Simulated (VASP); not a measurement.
# BN (P6_3/mmc) in VASP: notebook

Aim: see how the results for BN move with the level of theory and the settings. Levels: LDA, PBEsol, PBE, r2SCAN. Tasks: single point.

Program: VASP 6.6.1. These are calculated values, not measurements. Logs are shortened: lines on timing, memory, paths and dates and some standing lists are left out, and cuts for length are marked.

### 1 The cell of the first run

The structure is hexagonal, space group P6_3/mmc (No. 194). The conventional cell has a = 2.488 Å, b = 2.488 Å, c = 6.502 Å, α = 90.00°, β = 90.00°, γ = 120.00°. Within 1.9 Å of B (site symmetry -6m2) lie 3 N at 1.44 Å. Within 1.9 Å of N (site symmetry -6m2) lie 3 B at 1.44 Å.

### 2 Single point, LDA

Contents of INCAR:

```
ALGO     = Normal         # electronic algorithm
EDIFF    = 1E-6           # SCF threshold, eV
ENCUT    = 600            # plane-wave cutoff, eV
GGA      = CA             # functional
GGA_COMPAT= F            
ISIF     = 2              # what is computed and relaxed
ISMEAR   = -1             # smearing method
LASPH    = T              # aspherical terms in the spheres
LCHARG   = F              # write CHGCAR
LREAL    = F              # projectors in reciprocal space
LWAVE    = F              # write WAVECAR
NBANDS   = 16             # bands
NELM     = 120            # most SCF steps
PREC     = Accurate       # precision mode
SIGMA    = 0.02           # smearing width, eV
```

Contents of KPOINTS:

```
k-points
0
Gamma
  12 12 4
```

Contents of POSCAR:

```
BN
1.0
    2.4882483214      0.0000000000      0.0000000000
   -1.2441241607      2.1548862573      0.0000000000
    0.0000000000      0.0000000000      6.5024600762
B N
2 2
Direct
    0.3333333333      0.6666666667      0.2500000000
    0.6666666667      0.3333333333      0.7500000000
    0.3333333333      0.6666666667      0.7500000000
    0.6666666667      0.3333333333      0.2500000000
```

Potentials or basis: VASP PAW LDA potentials, release 64 (B, N).

The run is started by

```bash
cat potpaw_LDA.64/B/POTCAR potpaw_LDA.64/N/POTCAR > POTCAR
mpirun -np 1 vasp_std > vasp.out
```

OUTCAR:

```text
EDIFF = 1E-6
   ENCUT = 600
   GGA = CA
   ISIF = 2
   ISMEAR = -1
   LASPH = T
   LREAL = F
   NELM = 120
   PREC = Accurate

 ion  position               nearest neighbor table
   1  0.333  0.667  0.250-   4 1.44   4 1.44   4 1.44
   2  0.667  0.333  0.750-   3 1.44   3 1.44   3 1.44
   3  0.333  0.667  0.750-   2 1.44   2 1.44   2 1.44
   4  0.667  0.333  0.250-   1 1.44   1 1.44   1 1.44

  LATTYP: Found a hexagonal cell.
 ALAT       =     2.4882483214
 C/A-ratio  =     2.6132681454

  Lattice vectors:

 A1 = (   2.4882483214,   0.0000000000,   0.0000000000)
 A2 = (  -1.2441241607,   2.1548862573,   0.0000000000)
 A3 = (   0.0000000000,   0.0000000000,   6.5024600762)

Analysis of symmetry for initial positions (statically):
=====================================================================
 Subroutine PRICEL returns:
 Original cell was already a primitive cell.

 Routine SETGRP: Setting up the symmetry group for a
 hexagonal supercell.

 Subroutine GETGRP returns: Found 24 space group operations
 (whereof 12 operations were pure point group operations)
 out of a pool of 24 trial point group operations.

The static configuration has the point symmetry D_3d.
 The point group associated with its full space group is D_6h.

Analysis of symmetry for dynamics (positions and initial velocities):
=====================================================================
 Subroutine PRICEL returns:
 Original cell was already a primitive cell.

 Routine SETGRP: Setting up the symmetry group for a
 hexagonal supercell.

 Subroutine GETGRP returns: Found 24 space group operations
 (whereof 12 operations were pure point group operations)
 out of a pool of 24 trial point group operations.

The dynamic configuration has the point symmetry D_3d.
 The point group associated with its full space group is D_6h.

 Subroutine INISYM returns: Found 24 space group operations
 (whereof 12 operations are pure point group operations),
 and found     1 'primitive' translations

----------------------------------------------------------------------------------------

                                     Primitive cell

  volume of cell :      34.8655

  direct lattice vectors                    reciprocal lattice vectors
     2.488248321  0.000000000  0.000000000     0.401889149  0.232030808  0.000000000
    -1.244124161  2.154886257  0.000000000     0.000000000  0.464061617  0.000000000
     0.000000000  0.000000000  6.502460076     0.000000000  0.000000000  0.153787949

  length of vectors
     2.488248321  2.488248321  6.502460076     0.464061617  0.464061617  0.153787949

  position of ions in fractional coordinates (direct lattice)
     0.333333333  0.666666667  0.250000000
     0.666666667  0.333333333  0.750000000
     0.333333333  0.666666667  0.750000000
     0.666666667  0.333333333  0.250000000

  ion indices of the primitive-cell ions
   primitive index   ion index
                 1           1
                 2           2
                 3           3
                 4           4

----------------------------------------------------------------------------------------

 KPOINTS: k-points

Automatic generation of k-mesh.
 Grid dimensions read from file:
 generate k-points for:   12   12    4

 Generating k-lattice:

  Cartesian coordinates                     Fractional coordinates (reciprocal lattice)
     0.033490762  0.019335901  0.000000000     0.083333333  0.000000000  0.000000000
     0.000000000  0.038671801  0.000000000     0.000000000  0.083333333  0.000000000
     0.000000000  0.000000000  0.038446987     0.000000000  0.000000000  0.250000000

  Length of vectors
     0.038671801  0.038671801  0.038446987

  Shift w.r.t. Gamma in fractional coordinates (k-lattice)
     0.000000000  0.000000000  0.000000000

 Subroutine IBZKPT returns following result:
 ===========================================

 Found     57 irreducible k-points:

 Following reciprocal coordinates:
            Coordinates               Weight
  0.000000  0.000000  0.000000      1.000000
  0.083333  0.000000  0.000000      6.000000
  0.166667  0.000000  0.000000      6.000000
  0.250000 -0.000000  0.000000      6.000000
  0.333333  0.000000  0.000000      6.000000
  0.416667 -0.000000  0.000000      6.000000
[... 16 lines left out ...]
  0.250000 -0.000000  0.250000     12.000000
  0.333333  0.000000  0.250000     12.000000
 [... further k-points ...]
   k-points           NKPTS =     57   k-points in BZ     NKDIM =     57   number of bands    NBANDS=     16
   number of dos      NEDOS =    301   number of ions     NIONS =      4
   total plane-waves  NPLWV =  21600
   dimension x,y,z NGX =    20 NGY =   20 NGZ =   54
   dimension x,y,z NGXF=    40 NGYF=   40 NGZF=  108
   ions per type =               2   2
   NGX,Y,Z   is equivalent  to a cutoff of  13.36, 13.36, 13.81 a.u.
   NGXF,Y,Z  is equivalent  to a cutoff of  26.72, 26.72, 27.61 a.u.
 SYSTEM =  unknown system
   PREC   = accura    normal or accurate (medium, high low for compatibility)
   ISTART =      0    job   : 0-new  1-cont  2-samecut
   ICHARG =      2    charge: 1-file 2-atom 10-const
   ISPIN  =      1    spin polarized calculation?
   LNONCOLLINEAR =      F non collinear calculations
   LSORBIT =      F    spin-orbit coupling
   LASPH  =      T    aspherical Exc in radial PAW
   ENCUT  =  600.0 eV  44.10 Ry    6.64 a.u.   4.97  4.97 12.99*2*pi/ulx,y,z
   NELM   =    120;   NELMIN=  2; NELMDL= -5     # of ELM steps
   EDIFF  = 0.1E-05   stopping-criterion for ELM
   LREAL  =      F    real-space projection
   EDIFFG = 0.1E-04   stopping-criterion for IOM
   NSW    =      0    number of steps for IOM
   IBRION =     -1    ionic relax: 0-MD 1-quasi-New 2-CG
   NFREE  =      0    steps in history (QN), initial steepest desc. (CG)
   ISIF   =      2    stress and relaxation
   ISYM   =      2    0-nonsym 1-usesym 2-fastsym
   POTIM  = 0.5000    time-step for ionic-motion
   TEBEG  =    0.0;   TEEND  =   0.0 temperature during run
   PSTRESS=    0.0 pullay stress
   NELECT =      16.0000    total number of electrons
   NUPDOWN=      -1.0000    fix difference up-down
   EMIN   =  10.00;   EMAX   =-10.00  energy-range for DOS
   EFERMI =   0.00;   METHOD = LEGACY
   ISMEAR =    -1;   SIGMA  =   0.02  broadening in eV -4-tet -1-fermi 0-gaus
   EFERMI_NEDOS =   21; number of points for ismear=-14 and -15
   IALGO  =     38    algorithm
   IMIX   =      4    mixing-type and parameters
     AMIX     =   0.40;   BMIX     =  1.00
     AMIX_MAG =   1.60;   BMIX_MAG =  1.00
  volume/ion in A,a.u.               =       8.72        58.82
  Fermi-wavevector in a.u.,A,eV,Ry     =   1.262747  2.386245 21.694887  1.594529
  Thomas-Fermi vector in A             =   2.396139
   LORBIT       =      0    0 simple, 1 ext, 2 COOP (PROOUT), +10 PAW based schemes
   GGA     = CA    functional components
   LHFCALC =     F    Hartree Fock is set to
   AEXX    =    0.0000 exact exchange contribution
   IVDW    =     0    specifies the selected vdW correction
   LEPSILON=     F    determine dielectric tensor
   LRPA    =     F    only Hartree local field effects (RPA)
 non-spin polarized calculation
  energy-cutoff  :      600.00
  volume of cell :       34.87
 maximum number of plane-waves:      1191
 NGX is ok and might be reduce to    20

 number of electron      16.0000001 magnetization

 Free energy of the ion-electron system (eV)
  ---------------------------------------------------
  ext. energy  EPLUGINS =         0.00000000
  ---------------------------------------------------
  free energy    TOTEN  =       -38.58507664 eV

  energy without entropy =      -38.58507664  energy(sigma->0) =      -38.58507664

 E-fermi :   2.8405     XC(G=0): -10.6918

 val. band max:        2.4216217375   @ k =   0.3333   0.2500   0.0000
 cond. band min:       6.4784721000   @ k =   0.5000  -0.0000   0.0000
 fundamental gap:      4.0568503626
 Fermi energy:         2.8404642734

 k-point     1 :       0.0000    0.0000    0.0000
  band No.  band energies     occupation
      1     -15.3212      2.00000
      2     -14.9553      2.00000
      3      -4.1173      2.00000
      4      -1.6866      2.00000
      5       1.0846      2.00000
      6       1.0846      2.00000
[... 8 lines left out ...]
     15      15.1644      0.00000
     16      15.4972      0.00000

 k-point     2 :       0.0833    0.0000    0.0000
  band No.  band energies     occupation
      1     -15.1829      2.00000
      2     -14.8226      2.00000
      3      -3.9261      2.00000
      4      -1.5164      2.00000
      5       0.5317      2.00000
      6       0.5732      2.00000
[... 8 lines left out ...]
     15      14.9779      0.00000
     16      15.5953      0.00000

 k-point     3 :       0.1667    0.0000    0.0000
  band No.  band energies     occupation
      1     -14.7748      2.00000
      2     -14.4317      2.00000
      3      -3.3592      2.00000
      4      -1.0165      2.00000
      5      -0.8787      2.00000
      6      -0.8270      2.00000
[... 8 lines left out ...]
     15      16.3579      0.00000
     16      16.6324      0.00000

 k-point     4 :       0.2500   -0.0000    0.0000
  band No.  band energies     occupation
      1     -14.1221      2.00000
      2     -13.8093      2.00000
      3      -2.6828      2.00000
      4      -2.6053      2.00000
      5      -2.4402      2.00000
      6      -0.5801      2.00000
[... 8 lines left out ...]
     15      17.8140      0.00000
     16      18.5226      0.00000
[... 324 lines left out ...]
 k-point    22 :       0.1667    0.0000    0.2500
  band No.  band energies     occupation
      1     -14.7276      2.00000
      2     -14.4852      2.00000
      3      -3.0788      2.00000
      4      -1.4669      2.00000
      5      -0.8645      2.00000
      6      -0.8083      2.00000
[... 8 lines left out ...]
     15      16.2402      0.00000
     16      16.3369      0.00000

 k-point    23 :       0.2500   -0.0000    0.2500
  band No.  band energies     occupation
      1     -14.0788      2.00000
      2     -13.8578      2.00000
      3      -2.6990      2.00000
      4      -2.6260      2.00000
      5      -2.1381      2.00000
      6      -0.6097      2.00000
[... 8 lines left out ...]
     15      18.5403      0.00000
     16      18.6351      0.00000

 k-point    24 :       0.3333    0.0000    0.2500
  band No.  band energies     occupation
      1     -13.2518      2.00000
      2     -13.0654      2.00000
      3      -4.4816      2.00000
      4      -4.4088      2.00000
      5      -1.2105      2.00000
      6      -1.1579      2.00000
[... 8 lines left out ...]
     15      19.2284      0.00000
     16      21.0945      0.00000

 [... further k-points ...]

------------------------ aborting loop because EDIFF is reached ----------------------------------------

  FORCE on cell =-STRESS in cart. coord.  units (eV):
  Direction    XX          YY          ZZ          XY          YZ          ZX
  --------------------------------------------------------------------------------------
  -------------------------------------------------------------------------------------
  Total        0.1905609      0.1905609     -0.0671364     -0.0000000      0.0000000      0.0000000
  in kB        8.7568646      8.7568646     -3.0851271     -0.0000000      0.0000000      0.0000000
  external PRESSURE =       4.8095340 kB  Pullay stress =       0.0000000 kB

 VOLUME and BASIS-vectors are now :
 -----------------------------------------------------------------------------
  energy-cutoff  :      600.00
  volume of cell :       34.87
      direct lattice vectors                 reciprocal lattice vectors
     2.488248321  0.000000000  0.000000000     0.401889149  0.232030808  0.000000000
    -1.244124161  2.154886257  0.000000000     0.000000000  0.464061617  0.000000000
     0.000000000  0.000000000  6.502460076     0.000000000  0.000000000  0.153787949

 POSITION                                       TOTAL-FORCE (eV/Angst)
 -----------------------------------------------------------------------------------
     -0.00000      1.43659      1.62562        -0.000000      0.000000      0.000000
      1.24412      0.71830      4.87685         0.000000     -0.000000      0.000000
     -0.00000      1.43659      4.87685         0.000000     -0.000000      0.000000
      1.24412      0.71830      1.62562        -0.000000      0.000000      0.000000
 -----------------------------------------------------------------------------------
    total drift:                               -0.000000      0.000000     -0.000000

  FREE ENERGIE OF THE ION-ELECTRON SYSTEM (eV)
  ---------------------------------------------------
  free  energy   TOTEN  =       -38.5850766413 eV

  energy  without entropy=      -38.5850766413  energy(sigma->0) =      -38.58507664
```

Wall time 26 s (1 thread of Intel Xeon 8259CL, shared host); peak memory 0.15 GiB.

What came out:

```
Free energy            : -38.5851 eV
Pressure               : 0.5 GPa
Band gap on the k mesh : 4.06 eV (least direct gap 4.48 eV)
```

### 3 Single point, PBEsol

This run uses another cell than the first one, of 9.52 Å³/atom.

Contents of INCAR:

```
  PREC = Accurate
  ENCUT = 600
  EDIFF = 1E-6
  ISMEAR = -1
  SIGMA = 0.02
  LREAL = False
  LASPH = True
  NELM = 120
  ALGO = Normal
  ISIF = 2
  LWAVE = False
  LCHARG = False
  GGA = PS
  NBANDS = 16
  GGA_COMPAT = False
```

Contents of KPOINTS:

```
Automatic mesh
0
Gamma
  12 12 4
```

Contents of POSCAR:

```
BN
1.0
    2.5037270418      0.0000000000      0.0000000000
   -1.2518635209      2.1682912224      0.0000000000
    0.0000000000      0.0000000000      7.0114273479
B N
2 2
Direct
    0.3333333333      0.6666666667      0.2500000000
    0.6666666667      0.3333333333      0.7500000000
    0.3333333333      0.6666666667      0.7500000000
    0.6666666667      0.3333333333      0.2500000000
```

Potentials or basis: VASP PAW PBE potentials, release 64 (B, N).

The run is started by

```bash
cat potpaw_PBE.64/B/POTCAR potpaw_PBE.64/N/POTCAR > POTCAR
mpirun -np 1 vasp_std > vasp.out
```

OUTCAR:

```text
PREC = Accurate
   ENCUT = 600
   EDIFF = 1E-6
   ISMEAR = -1
   LREAL = False
   LASPH = True
   NELM = 120
   ISIF = 2
   GGA = PS

 ion  position               nearest neighbor table
   1  0.333  0.667  0.250-   4 1.45   4 1.45   4 1.45
   2  0.667  0.333  0.750-   3 1.45   3 1.45   3 1.45
   3  0.333  0.667  0.750-   2 1.45   2 1.45   2 1.45
   4  0.667  0.333  0.250-   1 1.45   1 1.45   1 1.45

  LATTYP: Found a hexagonal cell.
[... 655 lines left out ...]

  FORCE on cell =-STRESS in cart. coord.  units (eV):
  Direction    XX          YY          ZZ          XY          YZ          ZX
  --------------------------------------------------------------------------------------
  -------------------------------------------------------------------------------------
  Total        0.1300817      0.1300817     -0.0485586      0.0000000     -0.0000000      0.0000000
  in kB        5.4753997      5.4753997     -2.0439288      0.0000000     -0.0000000      0.0000000
  external PRESSURE =       2.9689569 kB  Pullay stress =       0.0000000 kB

 VOLUME and BASIS-vectors are now :
 -----------------------------------------------------------------------------
  energy-cutoff  :      600.00
  volume of cell :       38.06
      direct lattice vectors                 reciprocal lattice vectors
     2.503727042  0.000000000  0.000000000     0.399404561  0.230596331  0.000000000
    -1.251863521  2.168291222  0.000000000     0.000000000  0.461192662  0.000000000
     0.000000000  0.000000000  7.011427348     0.000000000  0.000000000  0.142624312

 POSITION                                       TOTAL-FORCE (eV/Angst)
 -----------------------------------------------------------------------------------
     -0.00000      1.44553      1.75286        -0.000000      0.000000      0.000000
      1.25186      0.72276      5.25857         0.000000     -0.000000      0.000000
     -0.00000      1.44553      5.25857         0.000000      0.000000      0.000000
      1.25186      0.72276      1.75286        -0.000000     -0.000000      0.000000
 -----------------------------------------------------------------------------------
    total drift:                               -0.000000      0.000000      0.000000

  FREE ENERGIE OF THE ION-ELECTRON SYSTEM (eV)
  ---------------------------------------------------
  free  energy   TOTEN  =       -36.5776268638 eV

  energy  without entropy=      -36.5776268637  energy(sigma->0) =      -36.57762686
```

OSZICAR:

```text
N       E                     dE             d eps       ncg     rms          rms(c)
DAV:   1     0.568652477403E+02    0.56865E+02   -0.85374E+03  1824   0.103E+03
DAV:   2    -0.360269720851E+02   -0.92892E+02   -0.83612E+02  2472   0.241E+02
DAV:   3    -0.400512675796E+02   -0.40243E+01   -0.40014E+01  2456   0.502E+01
DAV:   4    -0.400796283732E+02   -0.28361E-01   -0.28356E-01  2192   0.443E+00
DAV:   5    -0.400799020351E+02   -0.27366E-03   -0.27366E-03  2464   0.431E-01    0.110E+01
DAV:   6    -0.369693996160E+02    0.31105E+01   -0.49744E+00  2384   0.177E+01    0.500E+00
DAV:   7    -0.366686317860E+02    0.30077E+00   -0.52965E-01  2424   0.534E+00    0.309E+00
DAV:   8    -0.365811633678E+02    0.87468E-01   -0.23334E-01  2352   0.324E+00    0.476E-01
DAV:   9    -0.365766124840E+02    0.45509E-02   -0.15315E-02  2088   0.103E+00    0.183E-01
DAV:  10    -0.365775009279E+02   -0.88844E-03   -0.11716E-03  2080   0.258E-01    0.319E-02
DAV:  11    -0.365776166448E+02   -0.11572E-03   -0.87274E-05  2296   0.728E-02    0.232E-02
DAV:  12    -0.365776267409E+02   -0.10096E-04   -0.26761E-05  2008   0.354E-02    0.219E-03
DAV:  13    -0.365776268638E+02   -0.12287E-06   -0.66624E-07  2040   0.648E-03
   1 F= -.36577627E+02 E0= -.36577627E+02  d E =-.962298E-11
```

Run time: 27 s. Hardware: 1 thread of Intel Xeon 8259CL, shared host; peak memory 0.17 GiB.

What came out:

```yaml
Free_energy: -36.5776 eV
Pressure: 0.3 GPa
Band_gap_on_the_k_mesh: 4.26 eV (least direct gap 4.60 eV)
```

Stress tensor (GPa, compression positive):
```
 0.55  0.00  0.00
 0.00  0.55  0.00
 0.00  0.00 -0.20
```

Caveat: the PAW data sets were made with another functional, which shifts forces and pressure a little; this functional lacks dispersion, which binds layers or chains, so the pressure and a relaxed spacing across them are unreliable. A k mesh can miss the band edges.

### 4 Single point, PBE

This run uses another cell than the first one, of 11.44 Å³/atom.

Contents of INCAR:

```
PREC = Accurate
ENCUT = 600
EDIFF = 1E-6
ISMEAR = -1
SIGMA = 0.02
LREAL = F
LASPH = T
NELM = 120
ALGO = Normal
ISIF = 2
LWAVE = F
LCHARG = F
GGA = PE
NBANDS = 16
GGA_COMPAT = F
```

KPOINTS is that of step 3.

Contents of POSCAR:

```
BN
1.0
    2.5115144147      0.0000000000      0.0000000000
   -1.2557572074      2.1750352851      0.0000000000
    0.0000000000      0.0000000000      8.3746088299
B N
2 2
Direct
    0.3333333333      0.6666666667      0.2500000000
    0.6666666667      0.3333333333      0.7500000000
    0.3333333333      0.6666666667      0.7500000000
    0.6666666667      0.3333333333      0.2500000000
```

The run is started by

```bash
cat potpaw_PBE.64/B/POTCAR potpaw_PBE.64/N/POTCAR > POTCAR
mpirun -np 1 vasp_std > vasp.out
```

It took 41 s on 1 thread of Intel Xeon 8259CL, shared host; peak memory 0.19 GiB.

Results (log left out):

| Property | Result |
| --- | --- |
| Free energy | -35.2138 eV |
| Pressure | 0.1 GPa |
| Band gap on the k mesh | 4.39 eV (least direct gap 4.66 eV) |

Stress tensor (GPa, compression positive):
```
 0.19  0.00  0.00
 0.00  0.19  0.00
 0.00  0.00 -0.17
```

Levels at points of the mesh, in eV from the valence-band top:
```csv
k point,band 6,band 7,band 8,band 9,band 10,band 11
"(0.00, 0.00, 0.00)",-1.35,-1.35,-1.35,4.39,7.73,10.04
"(0.50, 0.00, 0.00)",-4.12,-1.01,-0.78,4.58,5.01,9.44
"(0.00, 0.00, 0.50)",-1.35,-1.35,-1.35,5.67,5.67,11.52
"(0.50, 0.00, 0.50)",-4.12,-0.90,-0.90,4.77,4.77,9.70
```

Caveat: this functional lacks dispersion, which binds layers or chains, so the pressure and a relaxed spacing across them are unreliable.

[end of part 1 of 2]
